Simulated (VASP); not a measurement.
# H18C8N4O5 (C2) in VASP: notebook, part 2 of 2

VASP 6.6.1. The steps go on from the part before.

## 3. Single point, PBE+D3(BJ)

The input, INCAR:

```
PREC = Accurate
ENCUT = 520
EDIFF = 1E-6
ISMEAR = 0
SIGMA = 0.1
LREAL = Auto
LASPH = T
NELM = 100
ALGO = Normal
ISIF = 2
LWAVE = F
LCHARG = F
GGA = PE
IVDW = 12
NBANDS = 73
```

The input, KPOINTS:

```
Automatic mesh
0
Gamma
  4 4 2
```

The input, POSCAR:

```
H18C8N4O5
1.0
    5.1590040867     -2.4442727964      0.0134938170
    5.1590040867      2.4442727964      0.0134938170
   -0.1915802405      0.0000000000     11.5142313277
H C N O
18 8 4 5
Direct
    0.7573028484      0.3299046393      0.7677304454
    0.6700953607      0.2426971516      0.2322695546
    0.9279931380      0.0313771281      0.6030198216
    0.9686228719      0.0720068620      0.3969801784
    0.0883673185      0.1772588507      0.9453975511
    0.8227411493      0.9116326815      0.0546024489
    0.3845423675      0.9259816919      0.8656868320
    0.0740183081      0.6154576325      0.1343131680
    0.1631135395      0.2995700252      0.8278413259
    0.7004299748      0.8368864605      0.1721586741
    0.4298442398      0.8326392156      0.5298900957
    0.1673607844      0.5701557602      0.4701099043
    0.5478373575      0.8531628174      0.6705780879
    0.1468371826      0.4521626425      0.3294219121
    0.2518758344      0.1906999851      0.5974540553
    0.8093000149      0.7481241656      0.4025459447
    0.6358538925      0.4841110501      0.0404839324
    0.5158889499      0.3641461075      0.9595160676
    0.9134625763      0.8933303186      0.8287020895
    0.1066696814      0.0865374237      0.1712979105
    0.9713707195      0.1006860171      0.7799645073
    0.8993139829      0.0286292805      0.2200354927
    0.1170255360      0.9421292593      0.6647220232
    0.0578707407      0.8829744640      0.3352779768
    0.3506673212      0.9549688763      0.6130887198
    0.0450311237      0.6493326788      0.3869112802
    0.0719083029      0.6324163358      0.7731489638
    0.3675836642      0.9280916971      0.2268510362
    0.1645448374      0.1233720871      0.8588131925
    0.8766279129      0.8354551626      0.1411868075
    0.2554058866      0.6276126238      0.6869238548
    0.3723873762      0.7445941134      0.3130761452
    0.7283538225      0.9706475952      0.9111202170
    0.0293524048      0.2716461775      0.0888797830
    0.4494189780      0.5505810220      0.0000000000
```

Potentials or basis: VASP PAW PBE potentials, release 64 (H, C, N, O).

Run with:

```bash
cat potpaw_PBE.64/H/POTCAR potpaw_PBE.64/C/POTCAR potpaw_PBE.64/N/POTCAR potpaw_PBE.64/O/POTCAR > POTCAR
mpirun -np 1 vasp_std > vasp.out
```

OUTCAR:

```text
PREC = Accurate
   ENCUT = 520
   EDIFF = 1E-6
   ISMEAR = 0
   LREAL = Auto
   LASPH = T
   NELM = 100
   ISIF = 2
   GGA = PE
   IVDW = 12
 IVDW          = 12

 ion  position               nearest neighbor table
   1  0.757  0.330  0.768-  21 1.10
   2  0.670  0.243  0.232-  22 1.10
   3  0.928  0.031  0.603-  23 1.11
[... 1200 lines left out ...]
  --------------------------------------------------------------------------------------
  -------------------------------------------------------------------------------------
  Total       0.39892     0.23650     0.44018     0.00000     0.00000    -0.29422
  in kB       2.20089     1.30480     2.42855     0.00000     0.00000    -1.62324
  external pressure =        1.98 kB  Pullay stress =        0.00 kB

 VOLUME and BASIS-vectors are now :
 -----------------------------------------------------------------------------
  energy-cutoff  :      520.00
  volume of cell :      290.40
      direct lattice vectors                 reciprocal lattice vectors
     5.159004087 -2.444272796  0.013493817     0.096913713 -0.204559819  0.001612505
     5.159004087  2.444272796  0.013493817     0.096913713  0.204559819  0.001612505
    -0.191580240  0.000000000 11.514231328    -0.000227151  0.000000000  0.086845266

 POSITION                                       TOTAL-FORCE (eV/Angst)
 -----------------------------------------------------------------------------------
      5.46183     -1.04468      8.85450        -0.002271      0.015132     -0.004612
      4.66460     -1.04468      2.68672         0.002271      0.015132      0.004612
      4.83387     -2.19157      6.95626        -0.009904      0.013479     -0.016362
      5.29256     -2.19157      4.58496         0.009904      0.013479      0.016362
      1.18925      0.21728     10.88911         0.000119      0.006190      0.023588
      8.93718      0.21728      0.65211        -0.000119      0.006190     -0.023588
[... 27 lines left out ...]
      1.53583      0.59223      1.02744         0.115921      0.150996     -0.234341
      5.15900      0.24727      0.01349         0.000000      0.063931      0.000000
 -----------------------------------------------------------------------------------
    total drift:                                0.000000      0.021170      0.000000

  FREE ENERGIE OF THE ION-ELECTRON SYSTEM (eV)
  ---------------------------------------------------
  free  energy   TOTEN  =      -206.5120785092 eV

  energy  without entropy=     -206.5120785092  energy(sigma->0) =     -206.51207851
```

OSZICAR:

```text
N       E                     dE             d eps       ncg     rms          rms(c)
DAV:   1     0.518744300155E+03    0.51874E+03   -0.49376E+04  2044   0.124E+03
DAV:   2    -0.166487148079E+03   -0.68523E+03   -0.65972E+03  2555   0.283E+02
DAV:   3    -0.218512909164E+03   -0.52026E+02   -0.51650E+02  2568   0.812E+01
DAV:   4    -0.219383633025E+03   -0.87072E+00   -0.86806E+00  2624   0.115E+01
DAV:   5    -0.219404977139E+03   -0.21344E-01   -0.21326E-01  2576   0.167E+00    0.244E+01
DAV:   6    -0.206135819775E+03    0.13269E+02   -0.28124E+01  2400   0.194E+01    0.120E+01
DAV:   7    -0.204457161552E+03    0.16787E+01   -0.44156E+00  2584   0.788E+00    0.616E+00
DAV:   8    -0.204256280181E+03    0.20088E+00   -0.90944E-01  2608   0.382E+00    0.151E+00
DAV:   9    -0.204256467181E+03   -0.18700E-03   -0.73552E-02  2464   0.144E+00    0.551E-01
DAV:  10    -0.204262277415E+03   -0.58102E-02   -0.24561E-02  2472   0.654E-01    0.191E-01
DAV:  11    -0.204263441494E+03   -0.11641E-02   -0.25158E-03  2392   0.239E-01    0.941E-02
DAV:  12    -0.204264032800E+03   -0.59131E-03   -0.67535E-04  2400   0.146E-01    0.332E-02
DAV:  13    -0.204264120874E+03   -0.88073E-04   -0.21232E-04  2520   0.712E-02    0.197E-02
DAV:  14    -0.204264125860E+03   -0.49869E-05   -0.80543E-05  2440   0.454E-02    0.142E-02
DAV:  15    -0.204264122022E+03    0.38385E-05   -0.25428E-05  2584   0.289E-02    0.645E-03
DAV:  16    -0.204264121284E+03    0.73784E-06   -0.65811E-06  2448   0.120E-02
   1 F= -.20651208E+03 E0= -.20651208E+03  d E =-.941896E-13
```

stdout:

```text
POSCAR found type information on POSCAR H C N O
 POSCAR found :  4 types and      35 ions
 scaLAPACK will be used
 LDA part: xc-table for (Slater+PW92), standard interpolation
 POSCAR, INCAR and KPOINTS ok, starting setup
 FFT: planning ... GRIDC
 FFT: planning ... GRID_SOFT
 FFT: planning ... GRID
 WAVECAR not read
 entering main loop
```

Wall time 9.8 min (1 thread of Intel Xeon Platinum 8488C (Sapphire Rapids), shared host); peak memory 0.48 GiB.

What came out:

```yaml
Free_energy: -206.5121 eV
Pressure: 0.2 GPa
Largest_force: 0.302 eV/Å
Band_gap_on_the_k_mesh: 3.69 eV (least direct gap 3.78 eV)
Dispersion_energy_per_atom: -0.064 eV
```

Forces in eV/Å, atoms in the order of the input:
```
H   -0.002  0.015 -0.005
H    0.002  0.015  0.005
H   -0.010  0.013 -0.016
H    0.010  0.013  0.016
H    0.000  0.006  0.024
H    0.000  0.006 -0.024
H   -0.004  0.011  0.003
H    0.004  0.011 -0.003
H    0.005  0.011 -0.005
H   -0.005  0.011  0.005
H   -0.004 -0.012 -0.018
H    0.004 -0.012  0.018
H    0.010 -0.018  0.013
H   -0.010 -0.018 -0.013
H    0.015  0.020 -0.003
H   -0.015  0.020  0.003
H    0.087 -0.038  0.066
H   -0.087 -0.038 -0.066
C    0.131 -0.085 -0.170
C   -0.131 -0.085  0.170
C    0.017  0.022  0.003
C   -0.017  0.022 -0.003
C    0.072  0.085 -0.045
C   -0.072  0.085  0.045
C    0.011 -0.004 -0.002
C   -0.011 -0.004  0.002
N   -0.117 -0.025  0.061
N    0.117 -0.025 -0.061
N    0.032 -0.033  0.013
N   -0.032 -0.033 -0.013
O   -0.004 -0.153 -0.063
O    0.004 -0.153  0.063
O   -0.116  0.151  0.234
O    0.116  0.151 -0.234
O    0.000  0.064  0.000
```

Stress tensor (GPa, compression positive):
```
 0.22  0.00 -0.16
 0.00  0.13  0.00
-0.16  0.00  0.24
```
